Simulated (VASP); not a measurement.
# ZrSi11O23 (a cell with a defect) in VASP: single point with HSE06

Aim: the single point of ZrSi11O23 (a cell with a defect) with HSE06.

Program: VASP 6.6.1. These are calculated values, not measurements. Logs are shortened: lines on timing, memory, paths and dates and some standing lists are left out, and cuts for length are marked.

## (1) The cell of the first run

The cell holds a defect, 35 atoms: a = 7.454 Å, b = 7.454 Å, c = 10.042 Å, α = 70.32°, β = 70.32°, γ = 71.37°.

## (2) Single point, HSE06

The input, POSCAR:

```
ZrSi11O23
1.0
   -2.5104095100      4.3481568300      5.5092742100
    5.0208190300      0.0000000000      5.5092742100
    5.0208190300      8.6963136500      0.0000000000
Si O Zr
11 23 1
Direct
    0.3991316100      0.9044350900      0.0466194800
    0.9133731700      0.4249555800      0.2673271500
   -0.0039823700     -0.0105808300      0.2600297100
    0.5046593600      0.4969050500      0.0030582700
    0.1029039200      0.5568160400      0.4495560600
    0.5898654700      0.0675636500      0.2046444100
    0.3963518300      0.9596406900      0.5382407000
    0.9023402500      0.4377955000      0.7778002300
    0.0033663400      0.0143879400      0.7649640700
    0.1093685800      0.5752415800      0.9330900700
    0.6050023200      0.0532843200      0.7127845500
    0.0576101500      0.4782920900      0.3307262900
    0.5427718000      0.9502893100      0.1155317600
    0.0613308100      0.8012556800      0.3878141400
    0.5760110500      0.2957691300      0.1184406100
    0.1729444200      0.0088003300      0.1097628200
    0.6826241300      0.5175687700      0.3354337600
    0.5435713300      0.2905827800      0.6640143000
    0.8093605900      0.9639645600      0.2240248800
    0.4240650600      0.6683798000      0.0892197000
    0.9414567700      0.1876702900      0.3133762100
    0.4305675300      0.0609789500      0.3636097400
    0.9580900500      0.5112694600      0.0902568400
    0.0742231500      0.4938352300      0.8136682400
    0.5744049500      0.9741536000      0.5907898600
    0.0776292100      0.8136196800      0.8818951000
    0.1838866800      0.0710079300      0.6232661300
    0.6881659400      0.5454885200      0.8633051600
    0.3338668700      0.4775831000      0.9452927200
    0.8339495900      0.9777789400      0.7151461900
    0.3937931200      0.7318150400      0.5753602500
    0.9196683600      0.2003294500      0.8372257800
    0.4578748100     -0.0176919300      0.8701570700
    0.9231190900      0.5126464200      0.6028080700
    0.4630062100      0.5023505900      0.5061305100
```

The input, INCAR.step1:

```
SYSTEM = ZrSi11O23
PREC     = Accurate       ! precision mode
ENCUT    = 520            ! plane-wave cutoff, eV
EDIFF    = 1E-5           ! SCF threshold, eV
ISMEAR   = -1             ! smearing method
SIGMA    = 0.01           ! smearing width, eV
LREAL    = Auto         
LASPH    = .TRUE.         ! aspherical terms in the spheres
NELM     = 120            ! most SCF steps
ALGO     = Normal         ! electronic algorithm
ISIF     = 2              ! what is computed and relaxed
LWAVE    = .TRUE.         ! write WAVECAR
LCHARG   = .FALSE.        ! write CHGCAR
NBANDS   = 120            ! bands
GGA      = PE             ! functional
GGA_COMPAT= .FALSE.
```

The input, INCAR.step2:

```
SYSTEM = ZrSi11O23
PREC     = Accurate       ! precision mode
ENCUT    = 520            ! plane-wave cutoff, eV
EDIFF    = 1E-6           ! SCF threshold, eV
ISMEAR   = -1             ! smearing method
SIGMA    = 0.01           ! smearing width, eV
LREAL    = Auto         
LASPH    = .TRUE.         ! aspherical terms in the spheres
NELM     = 120            ! most SCF steps
ALGO     = Normal         ! electronic algorithm
ISIF     = 2              ! what is computed and relaxed
LWAVE    = .FALSE.        ! write WAVECAR
LCHARG   = .FALSE.        ! write CHGCAR
GGA      = PE             ! functional
LHFCALC  = .TRUE.         ! exact exchange
HFSCREEN = 0.2079         ! screening, 1/A
PRECFOCK = Fast         
NBANDS   = 120            ! bands
ISTART   = 1            
GGA_COMPAT= .FALSE.
```

The input, KPOINTS:

```
Automatic mesh
0
Gamma
  1 1 1
  0.25 0.25 0.25
```

Potentials or basis: VASP PAW PBE potentials, release 64 (Si, O, Zr_sv).

On the command line:

```
$ cat potpaw_PBE.64/Si/POTCAR potpaw_PBE.64/O/POTCAR potpaw_PBE.64/Zr_sv/POTCAR > POTCAR
$ cp INCAR.step1 INCAR
$ mpirun -np 1 vasp_std > vasp.out
$ cp INCAR.step2 INCAR
$ mpirun -np 1 vasp_std > vasp.out
```

OUTCAR:

```text
SYSTEM = ZrSi11O23
   PREC = Accurate
   ENCUT = 520
   EDIFF = 1E-6
   ISMEAR = -1
   LREAL = Auto
   LASPH = .TRUE.
   NELM = 120
   ISIF = 2
   GGA = PE
   LHFCALC = .TRUE.
   HFSCREEN = 0.2079
   PRECFOCK = Fast
   ISTART = 1

 ion  position               nearest neighbor table
   1  0.399  0.904  0.047-  33 1.62  16 1.62  13 1.62  20 1.63   4 3.03   3 3.06
   2  0.913  0.425  0.267-  12 1.62  23 1.63  21 1.63  17 1.63   3 3.13  10 3.14  35 3.41
   3  0.996  0.989  0.260-  14 1.62  21 1.62  19 1.63  16 1.63   1 3.06   6 3.10   2 3.13   5 3.15

   4  0.505  0.497  0.003-  15 1.62  20 1.63  29 1.63  28 1.63   1 3.03   8 3.07  10 3.09
   5  0.103  0.557  0.450-  12 1.66  14 1.68  34 1.68  35 2.80   8 3.07   3 3.15
   6  0.590  0.068  0.205-  15 1.62  19 1.62  13 1.62  22 1.63   3 3.10   7 3.10
   7  0.396  0.960  0.538-  31 1.62  22 1.62  27 1.63  25 1.63   9 3.05  11 3.05   6 3.10  35 3.39

   8  0.902  0.438  0.778-  34 1.62  28 1.63  24 1.64  32 1.64   9 3.04   4 3.07   5 3.07  10 3.09

   9  0.003  0.014  0.765-  26 1.63  32 1.63  30 1.63  27 1.64   8 3.04   7 3.05  11 3.09  10 3.12

  10  0.109  0.575  0.933-  23 1.62  29 1.63  26 1.64  24 1.64   4 3.09   8 3.09   9 3.12   2 3.14

  11  0.605  0.053  0.713-  33 1.62  18 1.62  30 1.62  25 1.63   7 3.05   9 3.09  35 3.34
  12  0.058  0.478  0.331-   2 1.62   5 1.66
  13  0.543  0.950  0.116-   6 1.62   1 1.62
  14  0.061  0.801  0.388-   3 1.62   5 1.68
  15  0.576  0.296  0.118-   4 1.62   6 1.62
  16  0.173  0.009  0.110-   1 1.62   3 1.63
  17  0.683  0.518  0.335-   2 1.63  35 1.93
[... 15 lines left out ...]
  33  0.458  0.982  0.870-   1 1.62  11 1.62
  34  0.923  0.513  0.603-   8 1.62   5 1.68
  35  0.463  0.502  0.506-  31 1.92  18 1.93  17 1.93   5 2.80  11 3.34   7 3.39   2 3.41

  LATTYP: Found a base centered monoclinic cell.
 ALAT       =    12.1085520629
 B/A-ratio  =     0.7181959996
 C/A-ratio  =     0.8293013073
 COS(beta)  =    -0.4146506542

  Lattice vectors:

 A1 = (   2.5104095100,  -4.3481568300,  -5.5092742100)
 A2 = (  -5.0208190300,   0.0000000000,  -5.5092742100)
 A3 = (   5.0208190300,   8.6963136500,   0.0000000000)

Analysis of symmetry for initial positions (statically):
=====================================================================
 Subroutine PRICEL returns:
 Original cell was already a primitive cell.

 Routine SETGRP: Setting up the symmetry group for a
 base centered monoclinic supercell.

 Subroutine GETGRP returns: Found  1 space group operations
 (whereof  1 operations were pure point group operations)
 out of a pool of  4 trial point group operations.

The static configuration has the point symmetry C_1 .

Analysis of symmetry for dynamics (positions and initial velocities):
=====================================================================
 Subroutine PRICEL returns:
 Original cell was already a primitive cell.

 Routine SETGRP: Setting up the symmetry group for a
 base centered monoclinic supercell.

 Subroutine GETGRP returns: Found  1 space group operations
 (whereof  1 operations were pure point group operations)
 out of a pool of  4 trial point group operations.

The dynamic configuration has the point symmetry C_1 .

 Subroutine INISYM returns: Found  1 space group operations
 (whereof  1 operations are pure point group operations),
 and found     1 'primitive' translations

----------------------------------------------------------------------------------------

                                     Primitive cell

  volume of cell :     481.0987

  direct lattice vectors                    reciprocal lattice vectors
    -2.510409510  4.348156830  5.509274210    -0.099585346  0.057495626  0.090756056
     5.020819030  0.000000000  5.509274210     0.099585346 -0.057495626  0.090756056
     5.020819030  8.696313650  0.000000000     0.049792673  0.086243439 -0.045378028

  length of vectors
     7.453906764  7.453906764 10.041638055     0.146491126  0.146491126  0.109436770

  position of ions in fractional coordinates (direct lattice)
     0.399131610  0.904435090  0.046619480
     0.913373170  0.424955580  0.267327150
     0.996017630  0.989419170  0.260029710
     0.504659360  0.496905050  0.003058270
     0.102903920  0.556816040  0.449556060
     0.589865470  0.067563650  0.204644410
[... 27 lines left out ...]
     0.923119090  0.512646420  0.602808070
     0.463006210  0.502350590  0.506130510

  ion indices of the primitive-cell ions
   primitive index   ion index
                 1           1
                 2           2
                 3           3
                 4           4
                 5           5
                 6           6
[... 27 lines left out ...]
                34          34
                35          35

----------------------------------------------------------------------------------------

 KPOINTS: Automatic mesh

Automatic generation of k-mesh.
 Grid dimensions read from file:
 generate k-points for:    1    1    1

 Generating k-lattice:

  Cartesian coordinates                     Fractional coordinates (reciprocal lattice)
    -0.099585346  0.057495626  0.090756056     1.000000000  0.000000000  0.000000000
     0.099585346 -0.057495626  0.090756056    -0.000000000  1.000000000  0.000000000
     0.049792673  0.086243439 -0.045378028     0.000000000  0.000000000  1.000000000

  Length of vectors
     0.146491126  0.146491126  0.109436770

  Shift w.r.t. Gamma in fractional coordinates (k-lattice)
     0.250000000  0.250000000  0.250000000

 Subroutine IBZKPT returns following result:
 ===========================================

 Found      1 irreducible k-points:

 Following reciprocal coordinates:
            Coordinates               Weight
  0.250000  0.250000  0.250000      2.000000
   k-points           NKPTS =      1   k-points in BZ     NKDIM =      2   number of bands    NBANDS=    120
   number of dos      NEDOS =    301   number of ions     NIONS =     35
   total plane-waves  NPLWV = 250880
   dimension x,y,z NGX =    56 NGY =   56 NGZ =   80
   dimension x,y,z NGXF=   112 NGYF=  112 NGZF=  160
   ions per type =              11  23   1
   NGX,Y,Z   is equivalent  to a cutoff of  12.49, 12.49, 13.24 a.u.
   NGXF,Y,Z  is equivalent  to a cutoff of  24.98, 24.98, 26.49 a.u.
 SYSTEM =  ZrSi11O23
   PREC   = accura    normal or accurate (medium, high low for compatibility)
   ISTART =      1    job   : 0-new  1-cont  2-samecut
   ICHARG =      0    charge: 1-file 2-atom 10-const
   ISPIN  =      1    spin polarized calculation?
   LNONCOLLINEAR =      F non collinear calculations
   LSORBIT =      F    spin-orbit coupling
   LASPH  =      T    aspherical Exc in radial PAW
   ENCUT  =  520.0 eV  38.22 Ry    6.18 a.u.  13.86 13.86 18.67*2*pi/ulx,y,z
   NELM   =    120;   NELMIN=  2; NELMDL=  0     # of ELM steps
   EDIFF  = 0.1E-05   stopping-criterion for ELM
   LREAL  =      T    real-space projection
   EDIFFG = 0.1E-04   stopping-criterion for IOM
   NSW    =      0    number of steps for IOM
   IBRION =     -1    ionic relax: 0-MD 1-quasi-New 2-CG
   NFREE  =      0    steps in history (QN), initial steepest desc. (CG)
   ISIF   =      2    stress and relaxation
   ISYM   =      3    0-nonsym 1-usesym 2-fastsym
   POTIM  = 0.5000    time-step for ionic-motion
   TEBEG  =    0.0;   TEEND  =   0.0 temperature during run
   PSTRESS=    0.0 pullay stress
   NELECT =     194.0000    total number of electrons
   NUPDOWN=      -1.0000    fix difference up-down
   EMIN   =  10.00;   EMAX   =-10.00  energy-range for DOS
   EFERMI =   0.00;   METHOD = LEGACY
   ISMEAR =    -1;   SIGMA  =   0.01  broadening in eV -4-tet -1-fermi 0-gaus
   EFERMI_NEDOS =   21; number of points for ismear=-14 and -15
   IALGO  =     38    algorithm
   IMIX   =      1    mixing-type and parameters
     AMIX     =   0.40;   BMIX     =  1.00
     AMIX_MAG =   1.60;   BMIX_MAG =  1.00
  volume/ion in A,a.u.               =      13.75        92.76
  Fermi-wavevector in a.u.,A,eV,Ry     =   1.209476  2.285579 19.903050  1.462833
  Thomas-Fermi vector in A             =   2.345053
   LORBIT       =      0    0 simple, 1 ext, 2 COOP (PROOUT), +10 PAW based schemes
   GGA     = PE    functional components
   LHFCALC =     T    Hartree Fock is set to
   PRECFOCK=fast      Normal, Fast or Accurate (Low or Medium for compatibility)
   ENCUT4O =  -1.0   cutoff for four orbital integrals eV
   NKREDX  =     1    reduce k-point grid by
   NKREDY  =     1    reduce k-point grid by
   NKREDZ  =     1    reduce k-point grid by
   AEXX    =    0.2500 exact exchange contribution
   HFSCREEN=    0.2079 screening length (either q_TF or 0.3 A-1)
   HFSCREENC=   0.2079 screening length for correlation (either q_TF or 0.3 A-1)
   ENCUTFOCK=  -1.0 apply spherical cutoff to Coloumb kernel
   IVDW    =     0    specifies the selected vdW correction
   LEPSILON=     F    determine dielectric tensor
   LRPA    =     F    only Hartree local field effects (RPA)
 non-spin polarized calculation
  energy-cutoff  :      520.00
  volume of cell :      481.10
 maximum number of plane-waves:     12934
 NGX is ok and might be reduce to    56
  NGX = 30; NGY = 30; NGZ = 40

 number of electron     194.0000007 magnetization

 Free energy of the ion-electron system (eV)
  ---------------------------------------------------
  ext. energy  EPLUGINS =         0.00000000
  ---------------------------------------------------
  free energy    TOTEN  =      -341.53432109 eV

  energy without entropy =     -341.53432109  energy(sigma->0) =     -341.53432109

 E-fermi :   1.7998     XC(G=0):  -7.4009

 val. band max:        1.5034776651   @ k =   0.2500   0.2500   0.2500
 cond. band min:       6.3668913668   @ k =   0.2500   0.2500   0.2500
 fundamental gap:      4.8634137017
 Fermi energy:         1.7997675468

 k-point     1 :       0.2500    0.2500    0.2500
  band No.  band energies     occupation
      1     -49.9661      2.00000
      2     -27.1750      2.00000
      3     -27.1292      2.00000
      4     -26.6383      2.00000
      5     -21.2023      2.00000
      6     -20.8387      2.00000
[... 101 lines left out ...]
    108      10.1719      0.00000
    109      10.2638      0.00000
 [bands above 109 left out]

------------------------ aborting loop because EDIFF is reached ----------------------------------------

  FORCE on cell =-STRESS in cart. coord.  units (eV):
  Direction    XX          YY          ZZ          XY          YZ          ZX
  --------------------------------------------------------------------------------------
  -------------------------------------------------------------------------------------
  Total       -8.7455495    -12.1874027    -10.9982268     -1.5978174     -1.1023049      1.2717798
  in kB      -29.1248392    -40.5870603    -36.6268110     -5.3211264     -3.6709475      4.2353409
  external PRESSURE =     -35.4462368 kB  Pullay stress =       0.0000000 kB

 VOLUME and BASIS-vectors are now :
 -----------------------------------------------------------------------------
  energy-cutoff  :      520.00
  volume of cell :      481.10
      direct lattice vectors                 reciprocal lattice vectors
    -2.510409510  4.348156830  5.509274210    -0.099585346  0.057495626  0.090756056
     5.020819030  0.000000000  5.509274210     0.099585346 -0.057495626  0.090756056
     5.020819030  8.696313650  0.000000000     0.049792673  0.086243439 -0.045378028

 POSITION                                       TOTAL-FORCE (eV/Angst)
 -----------------------------------------------------------------------------------
      3.77309      2.14090      7.18171        -0.020799     -0.040399      0.010989
      1.18289      6.29625      7.37322         0.074769     -0.039520     -0.040325
      3.77284      6.59214     10.93832         0.016612      0.023273     -0.023062
      1.24332      2.22093      5.51789        -0.015683      0.042468      0.001265
      4.79448      4.35692      3.63458         0.311833     -0.388057     -0.214417
     -0.11410      4.34448      3.62196        -0.029049     -0.005407      0.023823
[... 27 lines left out ...]
      3.28309      9.25607      7.91003        -0.153381      0.337327      0.190818
      3.90107      6.41469      5.31842         0.030886      0.207452      0.190978
 -----------------------------------------------------------------------------------
    total drift:                               -0.004275      0.005066     -0.009886

  FREE ENERGIE OF THE ION-ELECTRON SYSTEM (eV)
  ---------------------------------------------------
  free  energy   TOTEN  =      -341.5343210898 eV

  energy  without entropy=     -341.5343210898  energy(sigma->0) =     -341.53432109
```

Run time: 10 min. Hardware: 1 thread of Intel Xeon Platinum 8375C at 2.90GHz (Ice Lake), shared host; peak memory 0.74 GiB.

What came out:

| Property | Result |
| --- | --- |
| Free energy | -341.5343 eV |
| Pressure | -3.5 GPa |
| Largest force | 0.542 eV/Å |
| Band gap on the k mesh | 4.86 eV |

Forces in eV/Å, atoms in the order of the input:
```
Si  -0.021 -0.040  0.011
Si   0.075 -0.040 -0.040
Si   0.017  0.023 -0.023
Si  -0.016  0.042  0.001
Si   0.312 -0.388 -0.214
Si  -0.029 -0.005  0.024
Si  -0.056  0.012 -0.092
Si   0.048 -0.038 -0.008
Si   0.003  0.011 -0.008
Si  -0.018  0.020 -0.002
Si   0.021 -0.036  0.020
O    0.206 -0.004 -0.142
O    0.279 -0.105 -0.055
O   -0.182 -0.299 -0.098
O   -0.070 -0.186 -0.176
O   -0.108  0.373 -0.138
O   -0.280  0.264  0.062
O   -0.355 -0.054 -0.237
O    0.323  0.008  0.183
O   -0.145 -0.328  0.224
O   -0.143 -0.286  0.118
O   -0.264  0.244  0.072
O   -0.142  0.215  0.180
O    0.298  0.017 -0.202
O    0.396 -0.048 -0.157
O   -0.168 -0.276 -0.153
O   -0.194  0.242 -0.226
O   -0.191  0.236 -0.238
O    0.355  0.083  0.121
O    0.349  0.089  0.101
O    0.085 -0.193  0.340
O   -0.185 -0.321  0.226
O   -0.077  0.225  0.141
O   -0.153  0.337  0.191
Zr   0.031  0.207  0.191
```

Caveat: the k points lie up to 0.92 Å⁻¹ apart, too coarse for converged energies, forces and pressures; the PAW data sets were made with another functional, which shifts forces and pressure a little.
